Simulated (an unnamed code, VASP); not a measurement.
## Two plane-wave programs on Br

```
CELL_PARAMETERS angstrom
4.63398 0.00000 0.00000
-1.39493 4.74788 0.00000
-2.58383 0.09792 5.07113
ATOMIC_POSITIONS crystal
Br 0.61173 0.02650 0.97780
Br 0.92990 0.25803 0.48867
Br 0.41318 0.26116 0.78817
```

Alike in both runs: task relaxation of cell and atoms; functional PBE; k mesh 4 × 4 × 4; occupations gaussian, width 0.1 eV; no spin polarisation.

```csv
,VASP,unnamed code
version,VASP 6.6.1,unnamed code
potentials or method,"VASP PAW PBE potentials, release 64 (Br), cutoff 600 eV","scalar-relativistic, plane waves, PAW"
valence electrons in the cell,21,21
```

|  | VASP | unnamed code | unnamed code less VASP |
| --- | --- | --- | --- |
| gap on the k mesh at the Fermi level, each at its own relaxed structure (eV) | none | none | - |
| relaxed volume (Å³/atom) | 47.50 | 39.41 | -8.089 |
| relaxed cell length with the largest relative difference (Å) | 4.989 | 4.142 | -0.8470 |

A gap of «none» marks a metal or a gap that the smearing closes. One of these differences is far larger than is usual between the two programs; its cause wasn't traced.

The k mesh is coarse, so the values compare programs but aren't converged. Noted on VASP's run: the volume moved by over 15 %.
